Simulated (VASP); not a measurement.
# SiC (F-43m) in VASP: relaxation of cell and atoms with r2SCAN

Aim: the relaxation of cell and atoms of SiC with r2SCAN.

All numbers are computed with VASP 6.6.1; they aren't measurements. Logs are shortened: lines on timing, memory, paths and dates and some standing lists are left out, and cuts for length are marked.

## Step 1: The cell of the first run

It takes space group F-43m (No. 216, cubic). Conventional cell: a = 4.379 Å, b = 4.379 Å, c = 4.379 Å, α = 90.00°, β = 90.00°, γ = 90.00°. Si (site symmetry -43m) has 4 C at 1.90 Å within 2.5 Å. Within 2.5 Å of C (site symmetry -43m) lie 4 Si at 1.90 Å.

## Step 2: Relaxation of cell and atoms, r2SCAN

File POSCAR:

```
SiC
1.0
    0.0000000000      2.1896549128      2.1896549128
    2.1896549128      0.0000000000      2.1896549128
    2.1896549128      2.1896549128      0.0000000000
Si C
1 1
Direct
    0.2500000000      0.2500000000      0.2500000000
    0.0000000000      0.0000000000      0.0000000000
```

File INCAR.step1:

```
SYSTEM = SiC
  PREC = Accurate
  ENCUT = 660
  ISMEAR = 0
  SIGMA = 0.02
  LREAL = .FALSE.
  LASPH = .TRUE.
  NELM = 120
  GGA = PE
  ALGO = Normal
  EDIFF = 1E-5
  LWAVE = .TRUE.
  LCHARG = .FALSE.
  GGA_COMPAT = .FALSE.
  IBRION = 2
  ISIF = 3
  EDIFFG = -0.005
  NELMIN = 4
  NSW = 100
```

File INCAR.step2:

```
SYSTEM = SiC
  PREC = Accurate
  ENCUT = 660
  EDIFF = 1E-7
  ISMEAR = 0
  SIGMA = 0.02
  LREAL = .FALSE.
  LASPH = .TRUE.
  NELM = 120
  ALGO = Normal
  ISIF = 3
  LWAVE = .FALSE.
  LCHARG = .FALSE.
  METAGGA = R2SCAN
  LMIXTAU = .TRUE.
  IBRION = 2
  NSW = 70
  EDIFFG = -0.02
  ISTART = 1
  GGA_COMPAT = .FALSE.
  NELMIN = 4
```

File KPOINTS:

```
Automatic mesh
0
G
  10 10 10
  0 0 0
```

Potentials or basis: VASP PAW PBE potentials, release 64 (Si, C).

Started as:

```
$ cat potpaw_PBE.64/Si/POTCAR potpaw_PBE.64/C/POTCAR > POTCAR
$ cp INCAR.step1 INCAR
$ mpirun -np 1 vasp_std > vasp.out
$ cp INCAR.step2 INCAR
$ mpirun -np 1 vasp_std > vasp.out
```

OUTCAR:

```text
SYSTEM = SiC
   PREC = Accurate
   ENCUT = 660
   EDIFF = 1E-7
   ISMEAR = 0
   LREAL = .FALSE.
   LASPH = .TRUE.
   NELM = 120
   ISIF = 3
   METAGGA = R2SCAN
   IBRION = 2
   NSW = 70
   EDIFFG = -0.02
   ISTART = 1
   NELMIN = 4

 ion  position               nearest neighbor table
   1  0.250  0.250  0.250-   2 1.90   2 1.90   2 1.90   2 1.90
   2  0.000  0.000  0.000-   1 1.90   1 1.90   1 1.90   1 1.90

  LATTYP: Found a face centered cubic cell.
 ALAT       =     4.3793098256

  Lattice vectors:

 A1 = (   0.0000000000,   2.1896549128,   2.1896549128)
 A2 = (   2.1896549128,   0.0000000000,   2.1896549128)
 A3 = (   2.1896549128,   2.1896549128,   0.0000000000)

Analysis of symmetry for initial positions (statically):
=====================================================================
 Subroutine PRICEL returns:
 Original cell was already a primitive cell.

 Routine SETGRP: Setting up the symmetry group for a
 face centered cubic supercell.

 Subroutine GETGRP returns: Found 24 space group operations
 (whereof 24 operations were pure point group operations)
 out of a pool of 48 trial point group operations.

The static configuration has the point symmetry T_d .

Analysis of symmetry for dynamics (positions and initial velocities):
=====================================================================
 Subroutine PRICEL returns:
 Original cell was already a primitive cell.

 Routine SETGRP: Setting up the symmetry group for a
 face centered cubic supercell.

 Subroutine GETGRP returns: Found 24 space group operations
 (whereof 24 operations were pure point group operations)
 out of a pool of 48 trial point group operations.

The dynamic configuration has the point symmetry T_d .

 Subroutine INISYM returns: Found 24 space group operations
 (whereof 24 operations are pure point group operations),
 and found     1 'primitive' translations

----------------------------------------------------------------------------------------

                                     Primitive cell

  volume of cell :      20.9970

  direct lattice vectors                    reciprocal lattice vectors
     0.000000000  2.189654913  2.189654913    -0.228346484  0.228346484  0.228346484
     2.189654913  0.000000000  2.189654913     0.228346484 -0.228346484  0.228346484
     2.189654913  2.189654913  0.000000000     0.228346484  0.228346484 -0.228346484

  length of vectors
     3.096639675  3.096639675  3.096639675     0.395507712  0.395507712  0.395507712

  position of ions in fractional coordinates (direct lattice)
     0.250000000  0.250000000  0.250000000
     0.000000000  0.000000000  0.000000000

  ion indices of the primitive-cell ions
   primitive index   ion index
                 1           1
                 2           2

----------------------------------------------------------------------------------------

 KPOINTS: Automatic mesh

Automatic generation of k-mesh.
 Grid dimensions read from file:
 generate k-points for:   10   10   10

 Generating k-lattice:

  Cartesian coordinates                     Fractional coordinates (reciprocal lattice)
    -0.022834648  0.022834648  0.022834648     0.100000000  0.000000000  0.000000000
     0.022834648 -0.022834648  0.022834648     0.000000000  0.100000000  0.000000000
     0.022834648  0.022834648 -0.022834648     0.000000000  0.000000000  0.100000000

  Length of vectors
     0.039550771  0.039550771  0.039550771

  Shift w.r.t. Gamma in fractional coordinates (k-lattice)
     0.000000000  0.000000000  0.000000000

 Subroutine IBZKPT returns following result:
 ===========================================

 Found     47 irreducible k-points:

 Following reciprocal coordinates:
            Coordinates               Weight
  0.000000  0.000000  0.000000      1.000000
  0.100000  0.000000  0.000000      8.000000
  0.200000  0.000000  0.000000      8.000000
  0.300000  0.000000  0.000000      8.000000
  0.400000  0.000000  0.000000      8.000000
  0.500000  0.000000  0.000000      4.000000
[... 16 lines left out ...]
  0.300000  0.300000  0.000000      6.000000
  0.400000  0.300000  0.000000     24.000000
 [... further k-points ...]
   k-points           NKPTS =     47   k-points in BZ     NKDIM =     47   number of bands    NBANDS=      8
   number of dos      NEDOS =    301   number of ions     NIONS =      2
   total plane-waves  NPLWV =  21952
   dimension x,y,z NGX =    28 NGY =   28 NGZ =   28
   dimension x,y,z NGXF=    56 NGYF=   56 NGZF=   56
   ions per type =               1   1
   NGX,Y,Z   is equivalent  to a cutoff of  15.03, 15.03, 15.03 a.u.
   NGXF,Y,Z  is equivalent  to a cutoff of  30.06, 30.06, 30.06 a.u.
 SYSTEM =  SiC
   PREC   = accura    normal or accurate (medium, high low for compatibility)
   ISTART =      1    job   : 0-new  1-cont  2-samecut
   ICHARG =      0    charge: 1-file 2-atom 10-const
   ISPIN  =      1    spin polarized calculation?
   LNONCOLLINEAR =      F non collinear calculations
   LSORBIT =      F    spin-orbit coupling
   LASPH  =      T    aspherical Exc in radial PAW
   ENCUT  =  660.0 eV  48.51 Ry    6.96 a.u.   6.49  6.49  6.49*2*pi/ulx,y,z
   NELM   =    120;   NELMIN=  4; NELMDL=  0     # of ELM steps
   EDIFF  = 0.1E-06   stopping-criterion for ELM
   LREAL  =      F    real-space projection
   EDIFFG = -.2E-01   stopping-criterion for IOM
   NSW    =     70    number of steps for IOM
   IBRION =      2    ionic relax: 0-MD 1-quasi-New 2-CG
   NFREE  =      1    steps in history (QN), initial steepest desc. (CG)
   ISIF   =      3    stress and relaxation
   ISYM   =      2    0-nonsym 1-usesym 2-fastsym
   POTIM  = 0.5000    time-step for ionic-motion
   TEBEG  =    0.0;   TEEND  =   0.0 temperature during run
   PSTRESS=    0.0 pullay stress
   NELECT =       8.0000    total number of electrons
   NUPDOWN=      -1.0000    fix difference up-down
   EMIN   =  10.00;   EMAX   =-10.00  energy-range for DOS
   EFERMI =   0.00;   METHOD = LEGACY
   ISMEAR =     0;   SIGMA  =   0.02  broadening in eV -4-tet -1-fermi 0-gaus
   EFERMI_NEDOS =   21; number of points for ismear=-14 and -15
   IALGO  =     38    algorithm
   IMIX   =      4    mixing-type and parameters
     AMIX     =   0.40;   BMIX     =  1.00
     AMIX_MAG =   1.60;   BMIX_MAG =  1.00
  volume/ion in A,a.u.               =      10.50        70.85
  Fermi-wavevector in a.u.,A,eV,Ry     =   1.186823  2.242770 19.164458  1.408548
  Thomas-Fermi vector in A             =   2.322987
   LORBIT       =      0    0 simple, 1 ext, 2 COOP (PROOUT), +10 PAW based schemes
   METAGGA = R2SCAN    functional components
   LHFCALC =     F    Hartree Fock is set to
   AEXX    =    0.0000 exact exchange contribution
   IVDW    =     0    specifies the selected vdW correction
   LEPSILON=     F    determine dielectric tensor
   LRPA    =     F    only Hartree local field effects (RPA)
 conjugate gradient relaxation of ions
 non-spin polarized calculation
 Gauss-broadening in eV      SIGMA  =   0.02
  energy-cutoff  :      660.00
  volume of cell :       21.00
 maximum number of plane-waves:       869
 NGX is ok and might be reduce to    28

--------------------------------------- Ionic step        1  -------------------------------------------

 number of electron       8.0000000 magnetization

 Free energy of the ion-electron system (eV)
  ---------------------------------------------------
  ext. energy  EPLUGINS =         0.00000000
  ---------------------------------------------------
  free energy    TOTEN  =       -19.32753249 eV

  energy without entropy =      -19.32753249  energy(sigma->0) =      -19.32753249

------------------------ aborting loop because EDIFF is reached ----------------------------------------

  FORCE on cell =-STRESS in cart. coord.  units (eV):
  Direction    XX          YY          ZZ          XY          YZ          ZX
  --------------------------------------------------------------------------------------
  -------------------------------------------------------------------------------------
  Total       -0.5064270     -0.5064270     -0.5064270     -0.0000000     -0.0000000     -0.0000000
  in kB      -38.6429608    -38.6429608    -38.6429608     -0.0000000     -0.0000000     -0.0000000
  external PRESSURE =     -38.6429608 kB  Pullay stress =       0.0000000 kB
[... 57 lines left out ...]
  energy  without entropy=      -19.3264763066  energy(sigma->0) =      -19.32647631

--------------------------------------- Ionic step        3  -------------------------------------------

 number of electron       8.0000000 magnetization

 Free energy of the ion-electron system (eV)
  ---------------------------------------------------
  ext. energy  EPLUGINS =         0.00000000
  ---------------------------------------------------
  free energy    TOTEN  =       -19.33200530 eV

  energy without entropy =      -19.33200530  energy(sigma->0) =      -19.33200530

 E-fermi :   8.1919     XC(G=0): -11.9470

 val. band max:        8.0119754020   @ k =   0.0000   0.0000   0.0000
 cond. band min:       9.7373949345   @ k =   0.5000   0.5000   0.0000
 fundamental gap:      1.7254195325
 Fermi energy:         8.1919391111

 k-point     1 :       0.0000    0.0000    0.0000
  band No.  band energies     occupation
      1      -8.1888      2.00000
      2       8.0120      2.00000
      3       8.0120      2.00000
      4       8.0120      2.00000
      5      14.8832      0.00000
      6      15.8851      0.00000
      7      15.8851      0.00000
      8      15.8851      0.00000
[... 243 lines left out ...]
 k-point    24 :       0.4000    0.3000    0.0000
  band No.  band energies     occupation
      1      -4.9470      2.00000
      2       2.1740      2.00000
      3       4.7358      2.00000
      4       5.2624      2.00000
      5      11.3142      0.00000
      6      14.1882      0.00000
      7      20.5446      0.00000
      8      20.8454      0.00000

 [... further k-points ...]
[... 5 lines left out ...]
  --------------------------------------------------------------------------------------
  -------------------------------------------------------------------------------------
  Total       -0.0016032     -0.0016032     -0.0016032      0.0000000      0.0000000      0.0000000
  in kB       -0.1244948     -0.1244948     -0.1244948      0.0000000      0.0000000      0.0000000
  external PRESSURE =      -0.1244948 kB  Pullay stress =       0.0000000 kB
[... 17 lines left out ...]
  FREE ENERGIE OF THE ION-ELECTRON SYSTEM (eV)
  ---------------------------------------------------
  free  energy   TOTEN  =       -19.3320052987 eV

  energy  without entropy=      -19.3320052987  energy(sigma->0) =      -19.33200530

 reached required accuracy - stopping structural energy minimisation
```

It took 4.2 min on 1 thread of Intel Xeon (Emerald Rapids), shared host; peak memory 0.17 GiB.

Results:

* Free energy: -19.3320 eV
* Relaxed volume: 10.32 Å³/atom
* Relaxed cell: a = 3.079 Å, b = 3.079 Å, c = 3.079 Å, α = 60.00°, β = 60.00°, γ = 60.00°
* Space group after relaxing (to 0.1 Å): F-43m (No. 216)
* Energy gained by relaxing: 2.2 meV/atom
* Ionic steps: 3
* Pressure after relaxing: 0.0 GPa
* Band gap on the k mesh: 1.73 eV (least direct gap 5.06 eV)

The path:
```tsv
step	energy change (eV)	largest force (eV/Å)	pressure (GPa)	volume (Å³)
1	0.0000	0.0000	-3.86	21.00
2	0.0011	0.0000	4.57	20.24
3	-0.0045	0.0000	-0.01	20.63
```

Final structure:
```
Si C
1.0
     0.00000    2.17691    2.17691
     2.17691    0.00000    2.17691
     2.17691    2.17691    0.00000
Si C
1 1
Direct
  0.25000 0.25000 0.25000
  0.00000 0.00000 0.00000
```

Levels at points of the mesh, in eV from the valence-band top:
```tsv
k point	band 1	band 2	band 3	band 4	band 5	band 6	band 7	band 8
(0.00, 0.00, 0.00)	-16.20	0.00	0.00	0.00	6.87	7.87	7.87	7.87
(0.50, 0.00, 0.00)	-12.57	-8.83	-1.11	-1.11	6.02	7.77	7.77	10.97
(0.50, 0.50, 0.00)	-11.10	-8.06	-3.34	-3.34	1.73	4.84	15.17	15.17
```

Caveat: the PAW data sets were made with another functional, which shifts forces and pressure a little.
